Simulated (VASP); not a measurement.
# BaTiO3 (R3m) in VASP: further runs

The runs below take BaTiO3 through single point, with PBE.

All numbers are computed with VASP 6.6.1; they aren't measurements. Logs are shortened: lines on timing, memory, paths and dates and some standing lists are left out, and cuts for length are marked.

**1. The cell of the first run**

It takes space group R3m (No. 160, trigonal). The conventional cell has a = 5.805 Å, b = 5.805 Å, c = 6.879 Å, α = 90.00°, β = 90.00°, γ = 120.00°. Within 3.6 Å of Ba (site symmetry 3m) lie 12 O at 2.75 to 2.93 Å and 8 Ti at 3.34 to 3.57 Å. Within 2.5 Å of Ti (site symmetry 3m) lie 6 O at 1.88 to 2.20 Å. Within 2.5 Å of O (site symmetry m) lie 2 Ti at 1.88 to 2.20 Å.

**2. Single point, PBE**

The input, INCAR:

```
ALGO = Normal
EDIFF = 1E-6
ENCUT = 1340
GGA = PE
GGA_COMPAT = False
ISIF = 2
ISMEAR = 0
LASPH = True
LCHARG = False
LREAL = False
LWAVE = False
NBANDS = 28
NELM = 120
PREC = Accurate
SIGMA = 0.05
```

The input, KPOINTS:

```
k-points
0
Gamma
  6 6 6
```

The input, POSCAR:

```
BaTiO3
1.0
    2.9022957117      1.6756412104      2.2930391934
   -2.9022957117      1.6756412104      2.2930391934
    0.0000000000     -3.3512824209      2.2930391934
Ba Ti O
1 1 3
Direct
    0.0049545205      0.0049545205      0.0049545205
    0.5191875227      0.5191875227      0.5191875227
    0.4883938465      0.4883938465      0.9777702638
    0.4883938465      0.9777702638      0.4883938465
    0.9777702638      0.4883938465      0.4883938465
```

Potentials or basis: VASP PAW PBE potentials, release 64 (Ba_sv, Ti_sv, O_h).

Launch:

```sh
> cat potpaw_PBE.64/Ba_sv/POTCAR potpaw_PBE.64/Ti_sv/POTCAR potpaw_PBE.64/O_h/POTCAR > POTCAR
> mpirun -np 1 vasp_std > vasp.out
```

OUTCAR:

```text
EDIFF = 1E-6
   ENCUT = 1340
   GGA = PE
   ISIF = 2
   ISMEAR = 0
   LASPH = True
   LREAL = False
   NELM = 120
   PREC = Accurate

 ion  position               nearest neighbor table
   1  0.005  0.005  0.005-   3 2.75   4 2.75   5 2.75   3 2.91   3 2.91   5 2.91   4 2.91   4 2.91
                             5 2.91   3 2.93   4 2.93   5 2.93   2 3.34   2 3.51   2 3.51   2 3.51
   2  0.519  0.519  0.519-   4 1.88   5 1.88   3 1.88   4 2.20   5 2.20   3 2.20   1 3.34   1 3.51
                             1 3.51   1 3.51   1 3.54   1 3.57   1 3.57   1 3.57
   3  0.488  0.488  0.978-   2 1.88   2 2.20   1 2.75   1 2.91   1 2.91   1 2.93
   4  0.488  0.978  0.488-   2 1.88   2 2.20   1 2.75   1 2.91   1 2.91   1 2.93
   5  0.978  0.488  0.488-   2 1.88   2 2.20   1 2.75   1 2.91   1 2.91   1 2.93

  LATTYP: Found a trigonal (rhomboedric) cell.
 ALAT       =     4.0606800670
 COS(alpha) =    -0.0216820627

  Lattice vectors:

 A1 = (   2.9022957117,   1.6756412104,   2.2930391934)
 A2 = (  -2.9022957117,   1.6756412104,   2.2930391934)
 A3 = (   0.0000000000,  -3.3512824209,   2.2930391934)

Analysis of symmetry for initial positions (statically):
=====================================================================
 Subroutine PRICEL returns:
 Original cell was already a primitive cell.

 Routine SETGRP: Setting up the symmetry group for a
 trigonal (rhombohedral) supercell.

 Subroutine GETGRP returns: Found  6 space group operations
 (whereof  6 operations were pure point group operations)
 out of a pool of 12 trial point group operations.

The static configuration has the point symmetry C_3v.

Analysis of symmetry for dynamics (positions and initial velocities):
=====================================================================
 Subroutine PRICEL returns:
 Original cell was already a primitive cell.

 Routine SETGRP: Setting up the symmetry group for a
 trigonal (rhombohedral) supercell.

 Subroutine GETGRP returns: Found  6 space group operations
 (whereof  6 operations were pure point group operations)
 out of a pool of 12 trial point group operations.

The dynamic configuration has the point symmetry C_3v.

 Subroutine INISYM returns: Found  6 space group operations
 (whereof  6 operations are pure point group operations),
 and found     1 'primitive' translations

----------------------------------------------------------------------------------------

                                     Primitive cell

  volume of cell :      66.9091

  direct lattice vectors                    reciprocal lattice vectors
     2.902295712  1.675641210  2.293039193     0.172277414  0.099464411  0.145367482
    -2.902295712  1.675641210  2.293039193    -0.172277414  0.099464411  0.145367482
     0.000000000 -3.351282421  2.293039193     0.000000000 -0.198928823  0.145367482

  length of vectors
     4.060680067  4.060680067  4.060680067     0.246382591  0.246382591  0.246382591

  position of ions in fractional coordinates (direct lattice)
     0.004954521  0.004954521  0.004954521
     0.519187523  0.519187523  0.519187523
     0.488393847  0.488393847  0.977770264
     0.488393847  0.977770264  0.488393847
     0.977770264  0.488393847  0.488393847

  ion indices of the primitive-cell ions
   primitive index   ion index
                 1           1
                 2           2
                 3           3
                 4           4
                 5           5

----------------------------------------------------------------------------------------

 KPOINTS: k-points

Automatic generation of k-mesh.
 Grid dimensions read from file:
 generate k-points for:    6    6    6

 Generating k-lattice:

  Cartesian coordinates                     Fractional coordinates (reciprocal lattice)
     0.028712902  0.016577402  0.024227914     0.166666667  0.000000000 -0.000000000
    -0.028712902  0.016577402  0.024227914     0.000000000  0.166666667 -0.000000000
     0.000000000 -0.033154804  0.024227914    -0.000000000 -0.000000000  0.166666667

  Length of vectors
     0.041063765  0.041063765  0.041063765

  Shift w.r.t. Gamma in fractional coordinates (k-lattice)
     0.000000000  0.000000000  0.000000000

 Subroutine IBZKPT returns following result:
 ===========================================

 Found     32 irreducible k-points:

 Following reciprocal coordinates:
            Coordinates               Weight
  0.000000  0.000000  0.000000      1.000000
  0.166667  0.000000 -0.000000      6.000000
  0.333333  0.000000  0.000000      6.000000
  0.500000  0.000000 -0.000000      3.000000
  0.166667  0.166667 -0.000000      6.000000
  0.333333  0.166667 -0.000000     12.000000
[... 16 lines left out ...]
  0.500000  0.500000  0.166667      6.000000
 -0.333333  0.500000  0.166667     12.000000
 [... further k-points ...]
   k-points           NKPTS =     32   k-points in BZ     NKDIM =     32   number of bands    NBANDS=     28
   number of dos      NEDOS =    301   number of ions     NIONS =      5
   total plane-waves  NPLWV = 110592
   dimension x,y,z NGX =    48 NGY =   48 NGZ =   48
   dimension x,y,z NGXF=    96 NGYF=   96 NGZF=   96
   ions per type =               1   1   3
   NGX,Y,Z   is equivalent  to a cutoff of  19.65, 19.65, 19.65 a.u.
   NGXF,Y,Z  is equivalent  to a cutoff of  39.30, 39.30, 39.30 a.u.
 SYSTEM =  unknown system
   PREC   = accura    normal or accurate (medium, high low for compatibility)
   ISTART =      0    job   : 0-new  1-cont  2-samecut
   ICHARG =      2    charge: 1-file 2-atom 10-const
   ISPIN  =      1    spin polarized calculation?
   LNONCOLLINEAR =      F non collinear calculations
   LSORBIT =      F    spin-orbit coupling
   LASPH  =      T    aspherical Exc in radial PAW
   ENCUT  = 1340.0 eV  98.49 Ry    9.92 a.u.  12.12 12.12 12.12*2*pi/ulx,y,z
   NELM   =    120;   NELMIN=  2; NELMDL= -5     # of ELM steps
   EDIFF  = 0.1E-05   stopping-criterion for ELM
   LREAL  =      F    real-space projection
   EDIFFG = 0.1E-04   stopping-criterion for IOM
   NSW    =      0    number of steps for IOM
   IBRION =     -1    ionic relax: 0-MD 1-quasi-New 2-CG
   NFREE  =      0    steps in history (QN), initial steepest desc. (CG)
   ISIF   =      2    stress and relaxation
   ISYM   =      2    0-nonsym 1-usesym 2-fastsym
   POTIM  = 0.5000    time-step for ionic-motion
   TEBEG  =    0.0;   TEEND  =   0.0 temperature during run
   PSTRESS=    0.0 pullay stress
   NELECT =      40.0000    total number of electrons
   NUPDOWN=      -1.0000    fix difference up-down
   EMIN   =  10.00;   EMAX   =-10.00  energy-range for DOS
   EFERMI =   0.00;   METHOD = LEGACY
   ISMEAR =     0;   SIGMA  =   0.05  broadening in eV -4-tet -1-fermi 0-gaus
   EFERMI_NEDOS =   21; number of points for ismear=-14 and -15
   IALGO  =     38    algorithm
   IMIX   =      4    mixing-type and parameters
     AMIX     =   0.40;   BMIX     =  1.00
     AMIX_MAG =   1.60;   BMIX_MAG =  1.00
  volume/ion in A,a.u.               =      13.38        90.31
  Fermi-wavevector in a.u.,A,eV,Ry     =   1.379112  2.606145 25.877617  1.901951
  Thomas-Fermi vector in A             =   2.504112
   LORBIT       =      0    0 simple, 1 ext, 2 COOP (PROOUT), +10 PAW based schemes
   GGA     = PE    functional components
   LHFCALC =     F    Hartree Fock is set to
   AEXX    =    0.0000 exact exchange contribution
   IVDW    =     0    specifies the selected vdW correction
   LEPSILON=     F    determine dielectric tensor
   LRPA    =     F    only Hartree local field effects (RPA)
 non-spin polarized calculation
 Gauss-broadening in eV      SIGMA  =   0.05
  energy-cutoff  :     1340.00
  volume of cell :       66.91
 maximum number of plane-waves:      7482
   NGX = 25   NGY = 25   NGZ = 25

 number of electron      39.9999998 magnetization

 Free energy of the ion-electron system (eV)
  ---------------------------------------------------
  ext. energy  EPLUGINS =         0.00000000
  ---------------------------------------------------
  free energy    TOTEN  =       -40.03706073 eV

  energy without entropy =      -40.03706073  energy(sigma->0) =      -40.03706073

 E-fermi :   4.0738     XC(G=0): -11.0134

 val. band max:        3.8183399529   @ k =   0.5000   0.5000   0.5000
 cond. band min:       6.3450319343   @ k =   0.0000   0.0000   0.0000
 fundamental gap:      2.5266919814
 Fermi energy:         4.0737805230

 k-point     1 :       0.0000    0.0000    0.0000
  band No.  band energies     occupation
      1     -52.5470      2.00000
      2     -28.8189      2.00000
      3     -28.7842      2.00000
      4     -28.7842      2.00000
      5     -21.1219      2.00000
      6     -12.9355      2.00000
[... 20 lines left out ...]
     27       8.8570      0.00000
     28      10.6842      0.00000

 k-point     2 :       0.1667    0.0000   -0.0000
  band No.  band energies     occupation
      1     -52.5468      2.00000
      2     -28.8229      2.00000
      3     -28.7906      2.00000
      4     -28.7838      2.00000
      5     -21.0987      2.00000
      6     -12.9453      2.00000
[... 20 lines left out ...]
     27       9.3428      0.00000
     28      11.3173      0.00000

 k-point     3 :       0.3333    0.0000    0.0000
  band No.  band energies     occupation
      1     -52.5464      2.00000
      2     -28.8363      2.00000
      3     -28.7979      2.00000
      4     -28.7830      2.00000
      5     -21.0517      2.00000
      6     -13.0315      2.00000
[... 20 lines left out ...]
     27      10.4689      0.00000
     28      11.9676      0.00000

 k-point     4 :       0.5000    0.0000   -0.0000
  band No.  band energies     occupation
      1     -52.5462      2.00000
      2     -28.8449      2.00000
      3     -28.7995      2.00000
      4     -28.7826      2.00000
      5     -21.0277      2.00000
      6     -13.0952      2.00000
[... 20 lines left out ...]
     27      11.1501      0.00000
     28      11.9064      0.00000

 k-point     5 :       0.1667    0.1667   -0.0000
  band No.  band energies     occupation
      1     -52.5466      2.00000
      2     -28.8260      2.00000
      3     -28.7946      2.00000
      4     -28.7866      2.00000
      5     -21.0768      2.00000
      6     -12.9266      2.00000
[... 20 lines left out ...]
     27       9.8580      0.00000
     28      11.5499      0.00000

 k-point     6 :       0.3333    0.1667   -0.0000
  band No.  band energies     occupation
      1     -52.5462      2.00000
      2     -28.8372      2.00000
      3     -28.8030      2.00000
      4     -28.7866      2.00000
      5     -21.0336      2.00000
      6     -12.9495      2.00000
[... 463 lines left out ...]
      5     -20.9850      2.00000
      6     -12.6789      2.00000
[... 20 lines left out ...]
     27      11.6828      0.00000
     28      12.0275      0.00000

 k-point    22 :      -0.1667    0.3333    0.1667
  band No.  band energies     occupation
      1     -52.5460      2.00000
      2     -28.8378      2.00000
      3     -28.8049      2.00000
      4     -28.7936      2.00000
      5     -21.0182      2.00000
      6     -12.8557      2.00000
[... 20 lines left out ...]
     27      11.1575      0.00000
     28      12.0343      0.00000

 k-point    23 :       0.5000    0.5000    0.1667
  band No.  band energies     occupation
      1     -52.5452      2.00000
      2     -28.8505      2.00000
      3     -28.8253      2.00000
      4     -28.7981      2.00000
      5     -20.9522      2.00000
      6     -12.4516      2.00000
[... 20 lines left out ...]
     27      12.0524      0.00000
     28      12.3724      0.00000

 k-point    24 :      -0.3333    0.5000    0.1667
  band No.  band energies     occupation
      1     -52.5454      2.00000
      2     -28.8474      2.00000
      3     -28.8194      2.00000
      4     -28.7978      2.00000
      5     -20.9677      2.00000
      6     -12.6255      2.00000
[... 20 lines left out ...]
     27      11.7700      0.00000
     28      12.1930      0.00000

 [... further k-points ...]

------------------------ aborting loop because EDIFF is reached ----------------------------------------

  FORCE on cell =-STRESS in cart. coord.  units (eV):
  Direction    XX          YY          ZZ          XY          YZ          ZX
  --------------------------------------------------------------------------------------
  -------------------------------------------------------------------------------------
  Total       -0.7451034     -0.7451034      2.8384894      0.0000000     -0.0000000      0.0000000
  in kB      -17.8419250    -17.8419250     67.9692446      0.0000000     -0.0000000      0.0000000
  external PRESSURE =      10.7617982 kB  Pullay stress =       0.0000000 kB

 VOLUME and BASIS-vectors are now :
 -----------------------------------------------------------------------------
  energy-cutoff  :     1340.00
  volume of cell :       66.91
      direct lattice vectors                 reciprocal lattice vectors
     2.902295712  1.675641210  2.293039193     0.172277414  0.099464411  0.145367482
    -2.902295712  1.675641210  2.293039193    -0.172277414  0.099464411  0.145367482
     0.000000000 -3.351282421  2.293039193     0.000000000 -0.198928823  0.145367482

 POSITION                                       TOTAL-FORCE (eV/Angst)
 -----------------------------------------------------------------------------------
      0.00000     -0.00000      0.03408        -0.000000      0.000000     -0.074888
      0.00000     -0.00000      3.57155        -0.000000      0.000000     -0.140109
      0.00000     -1.64004      4.48188        -0.000000      0.100242      0.071666
     -1.42032      0.82002      4.48188         0.086812     -0.050121      0.071666
      1.42032      0.82002      4.48188        -0.086812     -0.050121      0.071666
 -----------------------------------------------------------------------------------
    total drift:                               -0.000000      0.000001     -0.002056

  FREE ENERGIE OF THE ION-ELECTRON SYSTEM (eV)
  ---------------------------------------------------
  free  energy   TOTEN  =       -40.0370607264 eV

  energy  without entropy=      -40.0370607264  energy(sigma->0) =      -40.03706073
```

Wall time 3.8 min (1 thread of Intel Xeon Platinum 8375C at 2.90GHz (Ice Lake), shared host); peak memory 0.5 GiB.

Results:

```
Free energy            : -40.0371 eV
Pressure               : 1.1 GPa
Largest force          : 0.140 eV/Å
Band gap on the k mesh : 2.53 eV (least direct gap 3.08 eV)
```

Forces on the atoms (eV/Å):
```
Ba   0.000  0.000 -0.075
Ti   0.000  0.000 -0.140
O    0.000  0.100  0.072
O    0.087 -0.050  0.072
O   -0.087 -0.050  0.072
```

Caveat: the stress differs along the axes, from -2 to 7 GPa; spin-orbit coupling is left out, which moves the levels of the heavy elements. A k mesh can miss the band edges.

**3. Single point, PBE**

The input, INCAR:

```
SYSTEM = BaTiO3
PREC = Accurate ; ENCUT = 1340
EDIFF = 1E-6 ; ISMEAR = 0
SIGMA = 0.05 ; LREAL = .False.
LASPH = .True. ; NELM = 120
ALGO = Normal ; ISIF = 2
LWAVE = .False. ; LCHARG = .False.
GGA = PE ; NBANDS = 28
GGA_COMPAT = .False.
```

The input, KPOINTS:

```
Automatic mesh
0
Gamma
  6 6 6
  0 0 0
```

POSCAR: that of step 2 with these lines changed.

```diff
@@ -2,5 +2,5 @@
 1.0
-    2.9022957117      1.6756412104      2.2930391934
-   -2.9022957117      1.6756412104      2.2930391934
-    0.0000000000     -3.3512824209      2.2930391934
+    3.0224497968      1.7450122038      2.1143486673
+   -3.0224497968      1.7450122038      2.1143486673
+    0.0000000000     -3.4900244076      2.1143486673
 Ba Ti O
```

Potentials or basis: VASP PAW PBE potentials, release 64 (Ba_sv, Ti_sv, O_h).

Launch:

```sh
> cat potpaw_PBE.64/Ba_sv/POTCAR potpaw_PBE.64/Ti_sv/POTCAR potpaw_PBE.64/O_h/POTCAR > POTCAR
> mpirun -np 1 vasp_std > vasp.out
```

Run time: 4 min. Hardware: 1 thread of AMD EPYC 7R13 (Zen 3), shared host; peak memory 0.49 GiB.

It converged, with:

```yaml
Free_energy: -39.2968 eV
Pressure: 1.4 GPa
Largest_force: 0.514 eV/Å
Band_gap_on_the_k_mesh: 1.95 eV (least direct gap 2.37 eV)
```

Forces on the atoms (eV/Å):
```
Ba   0.000  0.000 -0.027
Ti   0.000  0.000 -0.246
O    0.000  0.506  0.091
O    0.438 -0.253  0.091
O   -0.438 -0.253  0.091
```

Stress tensor (GPa, compression positive):
```
-10.35   0.00   0.00
  0.00 -10.35   0.00
  0.00   0.00  24.80
```

Levels at points of the mesh, in eV from the valence-band top:
```csv
k point,band 18,band 19,band 20,band 21,band 22,band 23
"(0.00, 0.00, 0.00)",-0.78,-0.78,-0.43,1.95,2.15,2.15
"(0.50, 0.00, 0.00)",-1.56,-1.32,-0.85,2.36,3.17,3.34
"(0.50, 0.50, 0.00)",-1.17,-0.96,-0.16,2.90,3.42,3.70
"(0.50, 0.50, 0.50)",-0.15,-0.15,0.00,3.37,3.96,3.96
```

Caveat: the stress differs along the axes, from -10 to 25 GPa; spin-orbit coupling is left out, which moves the levels of the heavy elements.

**4. Single point, PBE**

The input, INCAR:

```
SYSTEM = BaTiO3
PREC = Accurate ; ENCUT = 1340
EDIFF = 1E-6 ; ISMEAR = 0
SIGMA = 0.05 ; LREAL = .FALSE.
LASPH = .TRUE. ; NELM = 120
ALGO = Normal ; ISIF = 2
LWAVE = .FALSE. ; LCHARG = .TRUE.
GGA = PE ; LELF = .TRUE.
LVHAR = .TRUE. ; NBANDS = 28
GGA_COMPAT = .FALSE.
```

The input, KPOINTS:

```
regular mesh
0
G
  6 6 6
  0 0 0
```

POSCAR: that of step 3 with these lines changed.

```diff
@@ -2,5 +2,5 @@
 1.0
-    3.0224497968      1.7450122038      2.1143486673
-   -3.0224497968      1.7450122038      2.1143486673
-    0.0000000000     -3.4900244076      2.1143486673
+    2.7735404840      1.6013043450      2.5108789703
+   -2.7735404840      1.6013043450      2.5108789703
+    0.0000000000     -3.2026086901      2.5108789703
 Ba Ti O
```

Launch:

```sh
> cat potpaw_PBE.64/Ba_sv/POTCAR potpaw_PBE.64/Ti_sv/POTCAR potpaw_PBE.64/O_h/POTCAR > POTCAR
> mpirun -np 1 vasp_std > vasp.out
```

Run time: 6.8 min. Hardware: 1 thread of Intel Xeon Platinum 8259CL at 2.50GHz (Skylake/Cascade Lake), shared host; peak memory 0.51 GiB.

The run converged. Its results:

```yaml
Free_energy: -39.8246 eV
Pressure: 3.0 GPa
Largest_force: 0.321 eV/Å
Band_gap_on_the_k_mesh: 2.51 eV (least direct gap 2.88 eV)
```

Forces in eV/Å, atoms in the order of the input:
```
Ba   0.000  0.000  0.106
Ti   0.000  0.000  0.321
O    0.000 -0.230 -0.142
O   -0.199  0.115 -0.142
O    0.199  0.115 -0.142
```

Stress tensor (GPa, compression positive):
```
 9.51  0.00  0.00
 0.00  9.51  0.00
 0.00  0.00 -9.98
```

Levels at points of the mesh, in eV from the valence-band top:
```csv
k point,band 17,band 18,band 19,band 20,band 21,band 22,band 23,band 24
"(0.00, 0.00, 0.00)",-1.06,-0.80,-0.37,-0.37,2.51,2.51,2.92,4.53
"(0.50, 0.00, 0.00)",-1.58,-1.52,-1.26,-0.70,2.71,3.80,3.85,4.48
"(0.50, 0.50, 0.00)",-1.55,-1.01,-0.76,-0.09,3.78,3.89,4.10,4.86
"(0.50, 0.50, 0.50)",-2.23,-0.09,0.00,0.00,4.26,4.33,4.33,6.16
```

Caveat: the stress differs along the axes, from -10 to 10 GPa; spin-orbit coupling is left out, which moves the levels of the heavy elements.

**5. Summary**

```tsv
cell	gap on the mesh (eV)	pressure (GPa)	largest force (eV/Å)
a = 4.061 Å, angles 91.2°, 5 atoms	2.53	1.1	0.14
a = 4.081 Å, angles 95.6°, 5 atoms	1.95	1.4	0.51
a = 4.070 Å, angles 85.9°, 5 atoms	2.51	3.0	0.32
```

Alike in all rows: task single point; level PBE; potentials or basis VASP PAW PBE potentials, release 64 (Ba_sv, Ti_sv, O_h); no spin polarisation; k mesh 6 × 6 × 6; cutoff (eV) 1340; smearing gaussian 0.05 eV.

Caveats: spin-orbit coupling is left out, which moves the levels of the heavy elements; the stress differs along the axes, from -2 to 7 GPa (at least some runs); the stress differs along the axes, from -10 to 25 GPa (at least some runs); the stress differs along the axes, from -10 to 10 GPa (at least some runs).

Absolute energies hang on the potentials; compare differences alone.
